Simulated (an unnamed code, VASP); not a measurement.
## One calculation of ZnS, two programs

POSCAR

```
ZnS
1.0
    0.0000000000      2.7218303751      2.7218303751
    2.7218303751      0.0000000000      2.7218303751
    2.7218303751      2.7218303751      0.0000000000
Zn S
1 1
Direct
    0.0000000000      0.0000000000      0.0000000000
    0.7500000000      0.7500000000      0.7500000000
```

Contents of INCAR.step1:

```
ALGO = Normal ; EDIFF = 1E-5
ENCUT = 400 ; GGA = PE
GGA_COMPAT = F ; ISIF = 2
ISMEAR = -1 ; LASPH = T
LREAL = F ; LWAVE = T
NBANDS = 16 ; NELM = 120
PREC = Accurate ; SIGMA = 0.01
```

Contents of INCAR.step2:

```
AEXX = 0.2 ; AGGAC = 0.81
AGGAX = 0.72 ; ALDAC = 0.19
ALGO = Normal ; EDIFF = 1E-6
ENCUT = 400 ; GGA = B3
GGA_COMPAT = F ; ISIF = 2
ISMEAR = -1 ; ISTART = 1
LASPH = T ; LCHARG = T
LELF = T ; LHFCALC = T
LREAL = F ; LVHAR = T
LWAVE = F ; NBANDS = 16
NELM = 120 ; PREC = Accurate
PRECFOCK = Normal ; SIGMA = 0.01
```

KPOINTS

```
k-points
0
Gamma
  6 6 6
```

Input for the unnamed code:

```yaml
crystal:
  lattice:
    - [0.0, 2.7218303751, 2.7218303751]
    - [2.7218303751, 0.0, 2.7218303751]
    - [2.7218303751, 2.7218303751, 0.0]
  atoms:
    - { symbol: Zn, position: [0.0, 0.0, 0.0] }
    - { symbol: S, position: [0.75, 0.75, 0.75] }
basis:
  ecutwfc: 420.0
  ecutrho_ratio: 4
  xc_grid: 2
  precision: f64
hamiltonian:
  xc: b3lyp
  pseudopotentials: { kind: paw, paw: { folder: soft_1 } }
scf:
  max_iter: 80
  occupations: { method: fermi_dirac, width: 0.01 }
kpoints:
  mp_grid: { grid: [6, 6, 6] }
checkpoint:
  write: "../edges1.b3lyp.run"
  compress: false
  write_wavefunctions: true
  write_every: 100000
```

Alike in both runs: task single point; functional B3LYP; k mesh 6 × 6 × 6; occupations fermi-dirac, width 0.01 eV; no spin polarisation.

|  | VASP | unnamed code |
| --- | --- | --- |
| version | VASP 6.6.1 | unnamed code |
| potentials or method | VASP PAW PBE potentials, release 64 (Zn, S) | plane-wave PAW DFT |
| plane-wave cutoff (eV) | 400 | 420 |
| valence electrons in the cell | 18 | 18 |

```tsv
	VASP	unnamed code	unnamed code less VASP
gap on the k mesh at the Fermi level (eV)	3.52	3.49	-0.037
```

VASP's potentials were made for PBE, not for B3LYP. The functional is the same, so the differences come from potentials, cutoffs and numerics.

Cost of the runs:

|  | unnamed code | VASP |
| --- | --- | --- |
| wall time | 4 s | not given |
| run on | 8 threads | 1 core |
| processor | Intel Xeon Platinum 8488C (Sapphire Rapids) | Intel Xeon 8259CL |
| launch command | `dft run input.yaml --threads 8 --pin off --max-ram 19783MiB --backend cpu --events-out ev --progress --plain --runs-dir out` | `mpirun -np 1 vasp_std > vasp.out` |

Each run was timed once on a shared host, so it is rough. A run may also have computed things that aren't shown. The unnamed code was a development build. These times show the scale of the cost.
